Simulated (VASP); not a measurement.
# BiOs (F-43m) in VASP: a series of runs

BiOs is run at these levels: PBEsol; tasks: single point.

Program: VASP 6.6.1. These are calculated values, not measurements. Logs are shortened: lines on timing, memory, paths and dates and some standing lists are left out, and cuts for length are marked.

## 1. The cell of the first run

The structure is cubic, space group F-43m (No. 216). Conventional cell: a = 6.051 Å, b = 6.051 Å, c = 6.051 Å, α = 90.00°, β = 90.00°, γ = 90.00°. Os (site symmetry -43m) has 4 Bi at 2.62 Å within 3.5 Å. Within 3.5 Å of Bi (site symmetry -43m) lie 4 Os at 2.62 Å.

## 2. Single point, PBEsol (27.69 Å³/atom)

Input file INCAR:

```
SYSTEM = BiOs
PREC = Accurate ; ENCUT = 600
EDIFF = 1E-6 ; ISMEAR = 0
SIGMA = 0.05 ; LREAL = .FALSE.
LASPH = .TRUE. ; NELM = 120
ALGO = Normal ; ISIF = 2
LWAVE = .FALSE. ; LCHARG = .TRUE.
GGA = PS ; LELF = .TRUE.
LVHAR = .TRUE. ; NBANDS = 18
GGA_COMPAT = .FALSE.
```

Input file KPOINTS:

```
regular mesh
0
G
  10 10 10
  0 0 0
```

Input file POSCAR:

```
BiOs
1.0
    0.0000000000      3.0253347796      3.0253347796
    3.0253347796      0.0000000000      3.0253347796
    3.0253347796      3.0253347796      0.0000000000
Os Bi
1 1
Direct
    0.0000000000      0.0000000000      0.0000000000
    0.2500000000      0.2500000000      0.2500000000
```

Potentials or basis: VASP PAW PBE potentials, release 64 (Os, Bi_d).

Command:

```
cat potpaw_PBE.64/Os/POTCAR potpaw_PBE.64/Bi_d/POTCAR > POTCAR
mpirun -np 1 vasp_std > vasp.out
```

OUTCAR:

```text
SYSTEM = BiOs
   PREC = Accurate
   ENCUT = 600
   EDIFF = 1E-6
   ISMEAR = 0
   LREAL = .FALSE.
   LASPH = .TRUE.
   NELM = 120
   ISIF = 2
   GGA = PS

 ion  position               nearest neighbor table
   1  0.000  0.000  0.000-   2 2.62   2 2.62   2 2.62   2 2.62
   2  0.250  0.250  0.250-   1 2.62   1 2.62   1 2.62   1 2.62

  LATTYP: Found a face centered cubic cell.
 ALAT       =     6.0506695592

  Lattice vectors:

 A1 = (   0.0000000000,   3.0253347796,   3.0253347796)
 A2 = (   3.0253347796,   0.0000000000,   3.0253347796)
 A3 = (   3.0253347796,   3.0253347796,   0.0000000000)

Analysis of symmetry for initial positions (statically):
=====================================================================
 Subroutine PRICEL returns:
 Original cell was already a primitive cell.

 Routine SETGRP: Setting up the symmetry group for a
 face centered cubic supercell.

 Subroutine GETGRP returns: Found 24 space group operations
 (whereof 24 operations were pure point group operations)
 out of a pool of 48 trial point group operations.

The static configuration has the point symmetry T_d .

Analysis of symmetry for dynamics (positions and initial velocities):
=====================================================================
 Subroutine PRICEL returns:
 Original cell was already a primitive cell.

 Routine SETGRP: Setting up the symmetry group for a
 face centered cubic supercell.

 Subroutine GETGRP returns: Found 24 space group operations
 (whereof 24 operations were pure point group operations)
 out of a pool of 48 trial point group operations.

The dynamic configuration has the point symmetry T_d .

 Subroutine INISYM returns: Found 24 space group operations
 (whereof 24 operations are pure point group operations),
 and found     1 'primitive' translations

----------------------------------------------------------------------------------------

                                     Primitive cell

  volume of cell :      55.3797

  direct lattice vectors                    reciprocal lattice vectors
     0.000000000  3.025334780  3.025334780    -0.165270966  0.165270966  0.165270966
     3.025334780  0.000000000  3.025334780     0.165270966 -0.165270966  0.165270966
     3.025334780  3.025334780  0.000000000     0.165270966  0.165270966 -0.165270966

  length of vectors
     4.278469476  4.278469476  4.278469476     0.286257709  0.286257709  0.286257709

  position of ions in fractional coordinates (direct lattice)
     0.000000000  0.000000000  0.000000000
     0.250000000  0.250000000  0.250000000

  ion indices of the primitive-cell ions
   primitive index   ion index
                 1           1
                 2           2

----------------------------------------------------------------------------------------

 KPOINTS: regular mesh

Automatic generation of k-mesh.
 Grid dimensions read from file:
 generate k-points for:   10   10   10

 Generating k-lattice:

  Cartesian coordinates                     Fractional coordinates (reciprocal lattice)
    -0.016527097  0.016527097  0.016527097     0.100000000  0.000000000  0.000000000
     0.016527097 -0.016527097  0.016527097     0.000000000  0.100000000  0.000000000
     0.016527097  0.016527097 -0.016527097     0.000000000  0.000000000  0.100000000

  Length of vectors
     0.028625771  0.028625771  0.028625771

  Shift w.r.t. Gamma in fractional coordinates (k-lattice)
     0.000000000  0.000000000  0.000000000

 Subroutine IBZKPT returns following result:
 ===========================================

 Found     47 irreducible k-points:

 Following reciprocal coordinates:
            Coordinates               Weight
  0.000000  0.000000  0.000000      1.000000
  0.100000  0.000000  0.000000      8.000000
  0.200000  0.000000  0.000000      8.000000
  0.300000  0.000000  0.000000      8.000000
  0.400000  0.000000  0.000000      8.000000
  0.500000  0.000000  0.000000      4.000000
[... 16 lines left out ...]
  0.300000  0.300000  0.000000      6.000000
  0.400000  0.300000  0.000000     24.000000
 [... further k-points ...]
   k-points           NKPTS =     47   k-points in BZ     NKDIM =     47   number of bands    NBANDS=     18
   number of dos      NEDOS =    301   number of ions     NIONS =      2
   total plane-waves  NPLWV =  46656
   dimension x,y,z NGX =    36 NGY =   36 NGZ =   36
   dimension x,y,z NGXF=    72 NGYF=   72 NGZF=   72
   ions per type =               1   1
   NGX,Y,Z   is equivalent  to a cutoff of  13.99, 13.99, 13.99 a.u.
   NGXF,Y,Z  is equivalent  to a cutoff of  27.98, 27.98, 27.98 a.u.
 SYSTEM =  BiOs
   PREC   = accura    normal or accurate (medium, high low for compatibility)
   ISTART =      0    job   : 0-new  1-cont  2-samecut
   ICHARG =      2    charge: 1-file 2-atom 10-const
   ISPIN  =      1    spin polarized calculation?
   LNONCOLLINEAR =      F non collinear calculations
   LSORBIT =      F    spin-orbit coupling
   LASPH  =      T    aspherical Exc in radial PAW
   ENCUT  =  600.0 eV  44.10 Ry    6.64 a.u.   8.55  8.55  8.55*2*pi/ulx,y,z
   NELM   =    120;   NELMIN=  2; NELMDL= -5     # of ELM steps
   EDIFF  = 0.1E-05   stopping-criterion for ELM
   LREAL  =      F    real-space projection
   EDIFFG = 0.1E-04   stopping-criterion for IOM
   NSW    =      0    number of steps for IOM
   IBRION =     -1    ionic relax: 0-MD 1-quasi-New 2-CG
   NFREE  =      0    steps in history (QN), initial steepest desc. (CG)
   ISIF   =      2    stress and relaxation
   ISYM   =      2    0-nonsym 1-usesym 2-fastsym
   POTIM  = 0.5000    time-step for ionic-motion
   TEBEG  =    0.0;   TEEND  =   0.0 temperature during run
   PSTRESS=    0.0 pullay stress
   NELECT =      23.0000    total number of electrons
   NUPDOWN=      -1.0000    fix difference up-down
   EMIN   =  10.00;   EMAX   =-10.00  energy-range for DOS
   EFERMI =   0.00;   METHOD = LEGACY
   ISMEAR =     0;   SIGMA  =   0.05  broadening in eV -4-tet -1-fermi 0-gaus
   EFERMI_NEDOS =   21; number of points for ismear=-14 and -15
   IALGO  =     38    algorithm
   IMIX   =      4    mixing-type and parameters
     AMIX     =   0.40;   BMIX     =  1.00
     AMIX_MAG =   1.60;   BMIX_MAG =  1.00
  volume/ion in A,a.u.               =      27.69       186.86
  Fermi-wavevector in a.u.,A,eV,Ry     =   1.221426  2.308161 20.298296  1.491883
  Thomas-Fermi vector in A             =   2.356609
   LORBIT       =      0    0 simple, 1 ext, 2 COOP (PROOUT), +10 PAW based schemes
   GGA     = PS    functional components
   LHFCALC =     F    Hartree Fock is set to
   AEXX    =    0.0000 exact exchange contribution
   IVDW    =     0    specifies the selected vdW correction
   LEPSILON=     F    determine dielectric tensor
   LRPA    =     F    only Hartree local field effects (RPA)
 non-spin polarized calculation
 Gauss-broadening in eV      SIGMA  =   0.05
  energy-cutoff  :      600.00
  volume of cell :       55.38
 maximum number of plane-waves:      1868
 NGX is ok and might be reduce to    36

 number of electron      23.0000001 magnetization

 Free energy of the ion-electron system (eV)
  ---------------------------------------------------
  ext. energy  EPLUGINS =         0.00000000
  ---------------------------------------------------
  free energy    TOTEN  =       -13.33635000 eV

  energy without entropy =      -13.33418008  energy(sigma->0) =      -13.33526504

 E-fermi :   4.9437     XC(G=0): -10.3379

 val. band max:        4.9169696891   @ k =  -0.4000   0.3000   0.0000
 cond. band min:       4.9862645917   @ k =  -0.3000   0.3000   0.1000
 fundamental gap:      0.0692949026
 Fermi energy:         4.9436619632

 k-point     1 :       0.0000    0.0000    0.0000
  band No.  band energies     occupation
      1     -17.1797      2.00000
      2     -17.1797      2.00000
      3     -17.1797      2.00000
      4     -17.1288      2.00000
      5     -17.1288      2.00000
      6      -6.9150      2.00000
[... 10 lines left out ...]
     17      12.2340      0.00000
     18      12.2340      0.00000

 k-point     2 :       0.1000    0.0000    0.0000
  band No.  band energies     occupation
      1     -17.1816      2.00000
      2     -17.1798      2.00000
      3     -17.1798      2.00000
      4     -17.1281      2.00000
      5     -17.1281      2.00000
      6      -6.8311      2.00000
[... 10 lines left out ...]
     17      12.5933      0.00000
     18      12.5933      0.00000

 k-point     3 :       0.2000    0.0000    0.0000
  band No.  band energies     occupation
      1     -17.1865      2.00000
      2     -17.1797      2.00000
      3     -17.1797      2.00000
      4     -17.1262      2.00000
      5     -17.1262      2.00000
      6      -6.5993      2.00000
[... 10 lines left out ...]
     17      13.1821      0.00000
     18      13.1821      0.00000

 k-point     4 :       0.3000    0.0000    0.0000
  band No.  band energies     occupation
      1     -17.1927      2.00000
      2     -17.1793      2.00000
      3     -17.1793      2.00000
      4     -17.1243      2.00000
      5     -17.1243      2.00000
      6      -6.2840      2.00000
[... 10 lines left out ...]
     17      13.6239      0.00000
     18      13.6239      0.00000

 k-point     5 :       0.4000    0.0000    0.0000
  band No.  band energies     occupation
      1     -17.1978      2.00000
      2     -17.1786      2.00000
      3     -17.1786      2.00000
      4     -17.1230      2.00000
      5     -17.1230      2.00000
      6      -5.9994      2.00000
[... 10 lines left out ...]
     17      13.8393      0.00000
     18      13.8393      0.00000

 k-point     6 :       0.5000    0.0000    0.0000
  band No.  band energies     occupation
      1     -17.1997      2.00000
      2     -17.1783      2.00000
      3     -17.1783      2.00000
      4     -17.1226      2.00000
      5     -17.1226      2.00000
      6      -5.8820      2.00000
[... 10 lines left out ...]
     17      13.8975      0.00000
     18      13.8975      0.00000

 k-point     7 :       0.1000    0.1000    0.0000
  band No.  band energies     occupation
      1     -17.1834      2.00000
      2     -17.1791      2.00000
      3     -17.1791      2.00000
      4     -17.1285      2.00000
      5     -17.1271      2.00000
      6      -6.8030      2.00000
[... 10 lines left out ...]
     17      13.0974      0.00000
     18      13.0974      0.00000

 k-point     8 :       0.2000    0.1000    0.0000
  band No.  band energies     occupation
      1     -17.1875      2.00000
      2     -17.1794      2.00000
      3     -17.1786      2.00000
      4     -17.1277      2.00000
      5     -17.1250      2.00000
      6      -6.6197      2.00000
[... 10 lines left out ...]
     17      13.2029      0.00000
     18      13.6737      0.00000
[... 229 lines left out ...]
     17      14.2619      0.00000
     18      14.9592      0.00000

 k-point    20 :      -0.4000    0.2000    0.0000
  band No.  band energies     occupation
      1     -17.1963      2.00000
      2     -17.1852      2.00000
      3     -17.1781      2.00000
      4     -17.1233      2.00000
      5     -17.1192      2.00000
      6      -5.7381      2.00000
[... 10 lines left out ...]
     17      14.6928      0.00000
     18      15.5091      0.00000

 k-point    21 :      -0.3000    0.2000    0.0000
  band No.  band energies     occupation
      1     -17.1938      2.00000
      2     -17.1842      2.00000
      3     -17.1796      2.00000
      4     -17.1227      2.00000
      5     -17.1213      2.00000
      6      -5.9033      2.00000
[... 10 lines left out ...]
     17      14.3377      0.00000
     18      14.6433      0.00000

 k-point    22 :      -0.2000    0.2000    0.0000
  band No.  band energies     occupation
      1     -17.1917      2.00000
      2     -17.1813      2.00000
      3     -17.1806      2.00000
      4     -17.1236      2.00000
      5     -17.1231      2.00000
      6      -6.1744      2.00000
[... 10 lines left out ...]
     17      13.8041      0.00000
     18      13.8285      0.00000

 k-point    23 :       0.3000    0.3000    0.0000
  band No.  band energies     occupation
      1     -17.2025      2.00000
      2     -17.1760      2.00000
      3     -17.1760      2.00000
      4     -17.1296      2.00000
      5     -17.1167      2.00000
      6      -6.0626      2.00000
[... 10 lines left out ...]
     17      15.5126      0.00000
     18      15.7692      0.00000

 k-point    24 :       0.4000    0.3000    0.0000
  band No.  band energies     occupation
      1     -17.2053      2.00000
      2     -17.1769      2.00000
      3     -17.1754      2.00000
      4     -17.1294      2.00000
      5     -17.1146      2.00000
      6      -5.8320      2.00000
[... 10 lines left out ...]
     17      15.2247      0.00000
     18      16.2286      0.00000

 [... further k-points ...]

------------------------ aborting loop because EDIFF is reached ----------------------------------------

  FORCE on cell =-STRESS in cart. coord.  units (eV):
  Direction    XX          YY          ZZ          XY          YZ          ZX
  --------------------------------------------------------------------------------------
  -------------------------------------------------------------------------------------
  Total        0.0858386      0.0858386      0.0858386      0.0000000      0.0000000      0.0000000
  in kB        2.4833788      2.4833788      2.4833788      0.0000000      0.0000000      0.0000000
  external PRESSURE =       2.4833788 kB  Pullay stress =       0.0000000 kB

 VOLUME and BASIS-vectors are now :
 -----------------------------------------------------------------------------
  energy-cutoff  :      600.00
  volume of cell :       55.38
      direct lattice vectors                 reciprocal lattice vectors
     0.000000000  3.025334780  3.025334780    -0.165270966  0.165270966  0.165270966
     3.025334780  0.000000000  3.025334780     0.165270966 -0.165270966  0.165270966
     3.025334780  3.025334780  0.000000000     0.165270966  0.165270966 -0.165270966

 POSITION                                       TOTAL-FORCE (eV/Angst)
 -----------------------------------------------------------------------------------
      0.00000      0.00000      0.00000         0.000000     -0.000000      0.000000
      1.51267      1.51267      1.51267        -0.000000      0.000000     -0.000000
 -----------------------------------------------------------------------------------
    total drift:                                0.000000      0.000000      0.000000

  FREE ENERGIE OF THE ION-ELECTRON SYSTEM (eV)
  ---------------------------------------------------
  free  energy   TOTEN  =       -13.3363500016 eV

  energy  without entropy=      -13.3341800778  energy(sigma->0) =      -13.33526504
```

Run time: 48 s. Hardware: 1 thread of Intel Xeon (Emerald Rapids), shared host; peak memory 0.24 GiB.

What came out:

```yaml
Free_energy: -13.3364 eV
Pressure: 0.2 GPa
Band_gap_on_the_k_mesh: zero (an odd number of electrons rules out a gap without spin polarisation)
```

Levels at points of the mesh, in eV from the Fermi level:
```tsv
k point	band 9	band 10	band 11	band 12	band 13	band 14
(0.00, 0.00, 0.00)	-2.90	-0.64	-0.64	2.78	5.94	5.94
(0.50, 0.00, 0.00)	-2.58	-0.54	-0.54	-0.47	3.25	3.25
(0.50, 0.50, 0.00)	-1.68	-1.06	-0.51	-0.44	0.65	0.65
```

Caveat: the PAW data sets were made with another functional, which shifts forces and pressure a little; spin-orbit coupling is left out, which moves the levels of the heavy elements.

[end of part 1 of 2]

The gap in the log of VASP goes by the Fermi energy; the results here count the filled bands.